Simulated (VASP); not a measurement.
# CrC5 (I4/mmm) in VASP: relaxation of cell and atoms with PBE

Aim: the relaxation of cell and atoms of CrC5 with PBE.

Program: VASP 6.6.1. These are calculated values, not measurements. Logs are shortened: lines on timing, memory, paths and dates and some standing lists are left out, and cuts for length are marked.

## 1. The cell of the first run

Symmetry: I4/mmm, No. 139, tetragonal system. Conventional cell: a = 5.230 Å, b = 5.230 Å, c = 6.586 Å, α = 90.00°, β = 90.00°, γ = 90.00°. Cr (site symmetry 4/mmm) has 22 C at 2.70 to 3.70 Å within 3.7 Å. Within 1.8 Å of C (site symmetry 2mm) lie 1 C at 1.36 Å. C (site symmetry 4/mmm) has 16 C at 2.70 to 3.70 Å and 6 Cr at 3.29 to 3.70 Å within 3.7 Å.

The cell was generated, and may not be a known phase.

## 2. Relaxation of cell and atoms, PBE, collinear spin, ferromagnetic start

Input file INCAR:

```
PREC = Accurate
ENCUT = 600
EDIFF = 1E-7
ISMEAR = 0
SIGMA = 0.2
LREAL = False
LASPH = True
NELM = 200
ALGO = Normal
ISIF = 3
LWAVE = False
LCHARG = False
ISPIN = 2
MAGMOM = 3 0 0 0 0 0
LORBIT = 11
LMAXMIX = 4
GGA = PE
IBRION = 2
NSW = 36
EDIFFG = -0.08
GGA_COMPAT = False
NELMIN = 4
```

Input file KPOINTS:

```
regular mesh
0
Gamma
  4 4 4
```

Input file POSCAR:

```
CrC5
1.0
   -2.6147955700      2.6147955700      3.2928795000
    2.6147955700     -2.6147955700      3.2928795000
    2.6147955700      2.6147955700     -3.2928795000
Cr C
1 5
Direct
    0.0000000000      0.0000000000      0.0000000000
    0.8968113400      0.3968113400      0.5000000000
    0.3968113400      0.8968113400      0.5000000000
    0.1031886600      0.6031886600      0.5000000000
    0.6031886600      0.1031886600      0.5000000000
    0.5000000000      0.5000000000      0.0000000000
```

Potentials or basis: VASP PAW PBE potentials, release 64 (Cr_pv, C).

Started as:

```console
$ cat potpaw_PBE.64/Cr_pv/POTCAR potpaw_PBE.64/C/POTCAR > POTCAR
$ mpirun -np 1 vasp_std > vasp.out
```

OUTCAR:

```text
PREC = Accurate
   ENCUT = 600
   EDIFF = 1E-7
   ISMEAR = 0
   LREAL = False
   LASPH = True
   NELM = 200
   ISIF = 3
   ISPIN = 2
   LORBIT = 11
   GGA = PE
   IBRION = 2
   NSW = 36
   EDIFFG = -0.08
   NELMIN = 4

 ion  position               nearest neighbor table
   1  0.000  0.000  0.000-
   2  0.897  0.397  0.500-   4 1.36   5 1.93
   3  0.397  0.897  0.500-   5 1.36   4 1.93
   4  0.103  0.603  0.500-   2 1.36   3 1.93
   5  0.603  0.103  0.500-   3 1.36   2 1.93
   6  0.500  0.500  0.000-

  LATTYP: Found a body centered tetragonal cell.
 ALAT       =     5.2295911400
 C/A-ratio  =     1.2593257912

  Lattice vectors:

 A1 = (  -2.6147955700,   2.6147955700,   3.2928795000)
 A2 = (   2.6147955700,  -2.6147955700,   3.2928795000)
 A3 = (   2.6147955700,   2.6147955700,  -3.2928795000)

Analysis of symmetry for initial positions (statically):
=====================================================================
 Subroutine PRICEL returns:
 Original cell was already a primitive cell.

 Routine SETGRP: Setting up the symmetry group for a
 body centered tetragonal supercell.

 Subroutine GETGRP returns: Found 16 space group operations
 (whereof 16 operations were pure point group operations)
 out of a pool of 16 trial point group operations.

The static configuration has the point symmetry D_4h.

Analysis of symmetry for dynamics (positions and initial velocities):
=====================================================================
 Subroutine PRICEL returns:
 Original cell was already a primitive cell.

 Routine SETGRP: Setting up the symmetry group for a
 body centered tetragonal supercell.

 Subroutine GETGRP returns: Found 16 space group operations
 (whereof 16 operations were pure point group operations)
 out of a pool of 16 trial point group operations.

The dynamic configuration has the point symmetry D_4h.

Analysis of structural, dynamic, and magnetic symmetry:
=====================================================================
 Subroutine PRICEL returns:
 Original cell was already a primitive cell.

 Routine SETGRP: Setting up the symmetry group for a
 body centered tetragonal supercell.

 Subroutine GETGRP returns: Found 16 space group operations
 (whereof 16 operations were pure point group operations)
 out of a pool of 16 trial point group operations.

The overall configuration has the point symmetry D_4h.

 Subroutine INISYM returns: Found 16 space group operations
 (whereof 16 operations are pure point group operations),
 and found     1 'primitive' translations

----------------------------------------------------------------------------------------

                                     Primitive cell

  volume of cell :      90.0557

  direct lattice vectors                    reciprocal lattice vectors
    -2.614795570  2.614795570  3.292879500     0.000000000  0.191219538  0.151842787
     2.614795570 -2.614795570  3.292879500     0.191219538  0.000000000  0.151842787
     2.614795570  2.614795570 -3.292879500     0.191219538  0.191219538  0.000000000

  length of vectors
     4.951501504  4.951501504  4.951501504     0.244174412  0.244174412  0.270425264

  position of ions in fractional coordinates (direct lattice)
     0.000000000  0.000000000  0.000000000
     0.896811340  0.396811340  0.500000000
     0.396811340  0.896811340  0.500000000
     0.103188660  0.603188660  0.500000000
     0.603188660  0.103188660  0.500000000
     0.500000000  0.500000000  0.000000000

  ion indices of the primitive-cell ions
   primitive index   ion index
                 1           1
                 2           2
                 3           3
                 4           4
                 5           5
                 6           6

----------------------------------------------------------------------------------------

 KPOINTS: regular mesh

Automatic generation of k-mesh.
 Grid dimensions read from file:
 generate k-points for:    4    4    4

 Generating k-lattice:

  Cartesian coordinates                     Fractional coordinates (reciprocal lattice)
     0.000000000  0.047804884  0.037960697     0.250000000  0.000000000  0.000000000
     0.047804884  0.000000000  0.037960697     0.000000000  0.250000000  0.000000000
     0.047804884  0.047804884  0.000000000     0.000000000  0.000000000  0.250000000

  Length of vectors
     0.061043603  0.061043603  0.067606316

  Shift w.r.t. Gamma in fractional coordinates (k-lattice)
     0.000000000  0.000000000  0.000000000

 Subroutine IBZKPT returns following result:
 ===========================================

 Found     13 irreducible k-points:

 Following reciprocal coordinates:
            Coordinates               Weight
  0.000000  0.000000  0.000000      1.000000
  0.250000 -0.000000  0.000000      8.000000
  0.500000 -0.000000  0.000000      4.000000
  0.250000  0.250000  0.000000      8.000000
  0.500000  0.250000  0.000000     16.000000
 -0.250000  0.250000  0.000000      4.000000
  0.500000  0.500000  0.000000      2.000000
  0.250000  0.250000  0.250000      2.000000
 -0.250000  0.250000  0.250000      4.000000
  0.500000  0.500000  0.250000      4.000000
 -0.250000  0.500000  0.250000      8.000000
 -0.250000 -0.250000  0.250000      2.000000
  0.500000  0.500000  0.500000      1.000000
   k-points           NKPTS =     13   k-points in BZ     NKDIM =     13   number of bands    NBANDS=     22
   number of dos      NEDOS =    301   number of ions     NIONS =      6
   total plane-waves  NPLWV =  64000
   dimension x,y,z NGX =    40 NGY =   40 NGZ =   40
   dimension x,y,z NGXF=    80 NGYF=   80 NGZF=   80
   ions per type =               1   5
   NGX,Y,Z   is equivalent  to a cutoff of  13.43, 13.43, 13.43 a.u.
   NGXF,Y,Z  is equivalent  to a cutoff of  26.86, 26.86, 26.86 a.u.
 SYSTEM =  unknown system
   PREC   = accura    normal or accurate (medium, high low for compatibility)
   ISTART =      0    job   : 0-new  1-cont  2-samecut
   ICHARG =      2    charge: 1-file 2-atom 10-const
   ISPIN  =      2    spin polarized calculation?
   LNONCOLLINEAR =      F non collinear calculations
   LSORBIT =      F    spin-orbit coupling
   LASPH  =      T    aspherical Exc in radial PAW
   ENCUT  =  600.0 eV  44.10 Ry    6.64 a.u.   9.89  9.89  9.89*2*pi/ulx,y,z
   NELM   =    200;   NELMIN=  4; NELMDL= -5     # of ELM steps
   EDIFF  = 0.1E-06   stopping-criterion for ELM
   LREAL  =      F    real-space projection
   EDIFFG = -.8E-01   stopping-criterion for IOM
   NSW    =     36    number of steps for IOM
   IBRION =      2    ionic relax: 0-MD 1-quasi-New 2-CG
   NFREE  =      1    steps in history (QN), initial steepest desc. (CG)
   ISIF   =      3    stress and relaxation
   ISYM   =      2    0-nonsym 1-usesym 2-fastsym
   POTIM  = 0.5000    time-step for ionic-motion
   TEBEG  =    0.0;   TEEND  =   0.0 temperature during run
   PSTRESS=    0.0 pullay stress
   NELECT =      32.0000    total number of electrons
   NUPDOWN=      -1.0000    fix difference up-down
   EMIN   =  10.00;   EMAX   =-10.00  energy-range for DOS
   EFERMI =   0.00;   METHOD = LEGACY
   ISMEAR =     0;   SIGMA  =   0.20  broadening in eV -4-tet -1-fermi 0-gaus
   EFERMI_NEDOS =   21; number of points for ismear=-14 and -15
   IALGO  =     38    algorithm
   IMIX   =      4    mixing-type and parameters
     AMIX     =   0.40;   BMIX     =  1.00
     AMIX_MAG =   1.60;   BMIX_MAG =  1.00
  volume/ion in A,a.u.               =      15.01       101.29
  Fermi-wavevector in a.u.,A,eV,Ry     =   1.159545  2.191223 18.293649  1.344545
  Thomas-Fermi vector in A             =   2.296137
   LORBIT       =     11    0 simple, 1 ext, 2 COOP (PROOUT), +10 PAW based schemes
   GGA     = PE    functional components
   LHFCALC =     F    Hartree Fock is set to
   AEXX    =    0.0000 exact exchange contribution
   IVDW    =     0    specifies the selected vdW correction
   LEPSILON=     F    determine dielectric tensor
   LRPA    =     F    only Hartree local field effects (RPA)
 conjugate gradient relaxation of ions
 spin polarized calculation
 Gauss-broadening in eV      SIGMA  =   0.20
  energy-cutoff  :      600.00
  volume of cell :       90.06
 maximum number of plane-waves:      3042
   NGX = 19   NGY = 19   NGZ = 19

--------------------------------------- Ionic step        1  -------------------------------------------

 number of electron      31.9999995 magnetization      -0.8652976

 number of electron      31.9999996 magnetization       0.9660133

 Free energy of the ion-electron system (eV)
  ---------------------------------------------------
  ext. energy  EPLUGINS =         0.00000000
  ---------------------------------------------------
  free energy    TOTEN  =       -35.44513267 eV

  energy without entropy =      -35.36045450  energy(sigma->0) =      -35.40279359

 E-fermi :   2.3658     XC(G=0):  -9.3930

 val. band max:        2.3579920735   @ k =   0.5000  -0.0000   0.0000
 cond. band min:       2.3835375052   @ k =   0.5000   0.2500   0.0000
 fundamental gap:      0.0255454317
 Fermi energy:         2.3658137743
[... 2093 lines left out ...]
     21      16.6351      0.00000
     22      18.2790      0.00000

[... ionic steps 4 to 30 ...]

--------------------------------------- Ionic step       31  -------------------------------------------

 number of electron      31.9999995 magnetization      -2.7686581

------------------------ aborting loop because EDIFF is reached ----------------------------------------
[... 75 lines left out ...]
--------------------------------------- Ionic step       33  -------------------------------------------

 number of electron      31.9999995 magnetization      -2.7695849

 Free energy of the ion-electron system (eV)
  ---------------------------------------------------
  ext. energy  EPLUGINS =         0.00000000
  ---------------------------------------------------
  free energy    TOTEN  =       -44.36363560 eV

  energy without entropy =      -44.31654781  energy(sigma->0) =      -44.34009171

 E-fermi :   6.3215     XC(G=0): -11.1649

 val. band max:        6.3201373138   @ k =  -0.2500  -0.2500   0.2500
 cond. band min:       6.3669440117   @ k =   0.2500   0.2500   0.0000
 fundamental gap:      0.0468066979
 Fermi energy:         6.3215261686
[... 686 lines left out ...]
  FREE ENERGIE OF THE ION-ELECTRON SYSTEM (eV)
  ---------------------------------------------------
  free  energy   TOTEN  =       -44.3636356015 eV

  energy  without entropy=      -44.3165478107  energy(sigma->0) =      -44.34009171

 reached required accuracy - stopping structural energy minimisation

 total charge

# of ion       s       p       d       tot
------------------------------------------
    1        0.163   6.120   4.171  10.454
    2        0.875   1.778   0.000   2.653
    3        0.875   1.778   0.000   2.653
    4        0.875   1.778   0.000   2.653
    5        0.875   1.778   0.000   2.653
    6        1.035   1.039   0.000   2.074
--------------------------------------------------
tot          4.698  14.270   4.171  23.139

 magnetization (x)

# of ion       s       p       d       tot
------------------------------------------
    1       -0.033  -0.019  -3.502  -3.554
    2        0.001   0.019   0.000   0.020
    3        0.001   0.019   0.000   0.020
    4        0.001   0.019   0.000   0.020
    5        0.001   0.019   0.000   0.020
    6        0.015   0.475   0.000   0.490
--------------------------------------------------
tot         -0.014   0.530  -3.502  -2.986
```

Wall time 59 min (1 thread of Oxide Virtual Turin-like, shared host); peak memory 0.29 GiB.

Results:

```
Free energy                                           : -44.3636 eV
Relaxed volume                                        : 9.94 Å³/atom
Relaxed cell                                          : a = 4.270 Å, b = 4.270 Å, c = 4.270 Å, α = 111.85°, β = 111.85°, γ = 104.82°
Space group after relaxing (to 0.1 Å)                 : I4/mmm (No. 139)
Pressure after relaxing                               : 0.2 GPa
Largest force after relaxing                          : 0.047 eV/Å
Net moment                                            : -2.77 μB per cell
Site moments                                          : Cr -3.55; C +0.02, +0.49 (each value once) μB
Valence electrons inside the program's atomic spheres : Cr 10.45; C 2.65, 2.07 (each value once)
```

Forces in eV/Å, atoms in the order of the input:
```
Cr   0.000  0.000  0.000
C    0.000  0.000 -0.047
C    0.000  0.000 -0.047
C    0.000  0.000  0.047
C    0.000  0.000  0.047
C    0.000  0.000  0.000
```

Stress tensor (GPa, compression positive):
```
-0.08  0.00  0.00
 0.00 -0.08  0.00
 0.00  0.00  0.79
```

Final structure:
```
Cr C
1.0
    -2.39263    2.39263    2.60499
     2.39263   -2.39263    2.60499
     2.39263    2.39263   -2.60499
Cr C
1 5
Direct
  0.00000 0.00000 0.00000
  0.87488 0.37488 0.50000
  0.37488 0.87488 0.50000
  0.12512 0.62512 0.50000
  0.62512 0.12512 0.50000
  0.50000 0.50000 0.00000
```

Levels at points of the mesh, in eV from the Fermi level:
Spin up:
| k point | band 13 | band 14 | band 15 | band 16 | band 17 | band 18 |
| --- | --- | --- | --- | --- | --- | --- |
| (0.00, 0.00, 0.00) | -3.57 | -3.57 | -1.68 | 0.94 | 2.00 | 2.01 |
| (0.50, 0.00, 0.00) | -2.38 | -0.87 | 0.49 | 1.69 | 1.86 | 2.16 |
| (0.50, 0.50, 0.00) | -2.08 | -1.24 | -1.21 | -0.96 | 0.77 | 1.50 |
| (0.50, 0.50, 0.50) | -1.89 | -1.89 | -1.78 | 1.87 | 2.05 | 2.05 |
Spin down:
```
           k point  band 15  band 16  band 17  band 18  band 19  band 20  band 21  band 22
(0.00, 0.00, 0.00)    -2.01    -1.10    -0.94    -0.89     0.31     0.31     2.49     3.21
(0.50, 0.00, 0.00)    -1.62    -1.11    -0.82     0.70     1.62     2.01     3.05     3.67
(0.50, 0.50, 0.00)    -1.50    -1.14    -0.69    -0.43    -0.19     0.26     1.39     1.50
(0.50, 0.50, 0.50)    -1.57    -1.16    -0.98    -0.83     0.13     0.13     2.35     2.97
```

Caveat: the k points lie up to 0.45 Å⁻¹ apart in the final cell; the volume moved by over 15 % at a fixed basis, so the end points are rough; the relaxation stopped at a loose force limit of 0.08 eV/Å, so its end isn't a converged minimum.
